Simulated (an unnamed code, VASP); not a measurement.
# Two plane-wave programs on SiGe

```
CELL_PARAMETERS angstrom
3.90438 0.00000 0.00000
-1.95219 3.38129 0.00000
0.00000 0.00000 6.45368
ATOMIC_POSITIONS crystal
Si 0.66667 0.33333 0.87447
Si 0.33333 0.66667 0.37447
Ge 0.66667 0.33333 0.50053
Ge 0.33333 0.66667 0.00053
```

Alike in both runs: functional r2SCAN; k mesh 12 × 12 × 4; occupations gaussian, width 0.02 eV; no spin polarisation.

The unnamed code relaxed the structure, and its values are those at the end. VASP's run is a single point on that final structure, the one shown.

|  | VASP | unnamed code |
| --- | --- | --- |
| version | VASP 6.6.1 | unnamed code |
| potentials or method | VASP PAW PBE potentials, release 64 (Si, Ge_d), cutoff 550 eV | scalar-relativistic, plane waves, PAW |
| valence electrons in the cell | 36 | 36 |

```tsv
	VASP	unnamed code	unnamed code less VASP
gap on the k mesh at the Fermi level (eV)	0.66	0.66	0.000
least direct gap on the mesh (eV)	0.78	0.79	+0.007
pressure (GPa)	0.0	0.0	+0.03
rms of the force components (eV/Å)	0.003	0.001	-0.0026
```

VASP's potentials were made for PBE, not for r2SCAN.

How long it took:

|  | unnamed code | VASP |
| --- | --- | --- |
| wall time | 37 s | not given |
| run on | 1 thread | 1 core |
| processor | Intel Xeon 6975P-C (Granite Rapids) | Intel Xeon 8259CL |
| launch command | `dft run input.yaml --threads 1 --pin off --max-ram 2560MiB --backend cpu --events-out ev --progress --plain --runs-dir out` | `mpirun -np 1 vasp_std > vasp.out` |

Each run was timed once on a host shared with other jobs, which can slow it. The unnamed code's time covers its whole relaxation, of 4 steps. The unnamed code was a development build.
